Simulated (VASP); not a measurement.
Write the native input for VASP 6.6.1 that does the following.

```yaml
Task: relaxation of cell and atoms
Functional: PBE
Potentials_or_basis: VASP PAW PBE potentials, release 64 (Al, Co)
Cutoff: 600 eV
k_mesh: 6 × 6 × 6
Occupations: gaussian, width 0.1 eV
Spin: no spin polarisation
Dipole_correction: no
Further_INCAR_settings: ALGO = Normal; EDIFF = 1e-07; IBRION = 2; EDIFFG = -0.04; NSW = 90; ISIF = 3
```

The structure of AlCo lies in POSCAR:

```
AlCo
1.0
    0.0000000000      2.2442726703      2.2442726703
    2.2442726703      0.0000000000      2.2442726703
    2.2442726703      2.2442726703      0.0000000000
Al Co
1 1
Direct
    0.0000000000      0.0000000000      0.0000000000
    0.5000000000      0.5000000000      0.5000000000
```

One way to write it, as run:

INCAR

```
SYSTEM = AlCo
PREC = Accurate
ENCUT = 600
EDIFF = 1E-7
ISMEAR = 0
SIGMA = 0.1
LREAL = .False.
LASPH = .True.
NELM = 60
ALGO = Normal
ISIF = 3
LWAVE = .False.
LCHARG = .False.
GGA = PE
IBRION = 2
NSW = 90
EDIFFG = -0.04
```

KPOINTS

```
regular mesh
0
Gamma
  6 6 6
  0 0 0
```

Potentials or basis: VASP PAW PBE potentials, release 64 (Al, Co).

Launch:

```bash
$ cat potpaw_PBE.64/Al/POTCAR potpaw_PBE.64/Co/POTCAR > POTCAR
$ mpirun -np 1 vasp_std > vasp.out
```

It gave:

The relaxed volume is 13.75 Å³/atom and the relaxed cell is a = 3.388 Å, b = 3.388 Å, c = 3.388 Å, α = 60.00°, β = 60.00°, γ = 60.00°. The space group after relaxing (to 0.1 Å) is Fm-3m (No. 225) and the energy gained by relaxing is 225.2 meV/atom. The ionic steps are 3, the pressure after relaxing is -0.2 GPa and the band gap on the k mesh is zero (bands 6 and 7 overlap by 0.08 eV).

Caveat: the k points lie up to 0.38 Å⁻¹ apart in the final cell; the volume moved by over 15 % at a fixed basis, so the end points are rough; the run has no spin polarisation.

Run time: 31 s on 1 thread of AMD EPYC 7R13 (shared host), peak memory 0.13 GiB.
